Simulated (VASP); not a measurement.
BaHfO3: single point with PBE

BaHfO3:

```
Ba Hf O
1.0
     4.17705    0.00000    0.00000
     0.00000    4.17705    0.00000
     0.00000    0.00000    4.17705
Ba Hf O
1 1 3
Direct
  0.50000 0.50000 0.99800
  0.00000 0.00000 0.49799
  0.00000 0.50000 0.49801
  0.50000 0.00000 0.49801
  0.00000 0.00000 0.99800
```

```
Program             : VASP 6.6.1
Task                : single point
Functional          : PBE
Potentials or basis : VASP PAW PBE potentials, release 64 (Ba_sv, Hf_pv, O)
Cutoff              : 520 eV
k mesh              : 6 × 6 × 6
Occupations         : gaussian, width 0.01 eV
Spin                : no spin polarisation
```

```yaml
Pressure: 2.8 GPa
Band_gap_on_the_k_mesh: 3.58 eV (least direct gap 3.80 eV)
```

Levels at points of the mesh, in eV from the valence-band top:
| k point | band 16 | band 17 | band 18 | band 19 | band 20 | band 21 | band 22 | band 23 |
| --- | --- | --- | --- | --- | --- | --- | --- | --- |
| (0.00, 0.00, 0.00) | -0.97 | -0.22 | -0.22 | -0.22 | 3.58 | 3.58 | 3.58 | 4.69 |
| (0.50, 0.00, 0.00) | -1.72 | -1.68 | -0.53 | -0.53 | 4.14 | 6.34 | 6.34 | 6.49 |
| (0.00, 0.00, 0.50) | -1.72 | -1.68 | -0.53 | -0.53 | 4.14 | 6.34 | 6.34 | 6.49 |
| (0.50, 0.50, 0.00) | -1.02 | -0.93 | -0.93 | -0.08 | 6.24 | 6.24 | 6.58 | 6.91 |
| (0.00, 0.50, 0.50) | -1.02 | -0.93 | -0.93 | -0.08 | 6.24 | 6.24 | 6.58 | 6.91 |
| (0.50, 0.50, 0.50) | -2.52 | 0.00 | 0.00 | 0.00 | 6.02 | 6.02 | 6.02 | 7.81 |

Run time: 25 s on 1 thread of Intel(R) Xeon(R) 6975P-C (Granite Rapids) (shared host), peak memory 0.22 GiB.

Caveat: spin-orbit coupling is left out, which moves the levels of the heavy elements. A k mesh can miss the band edges.
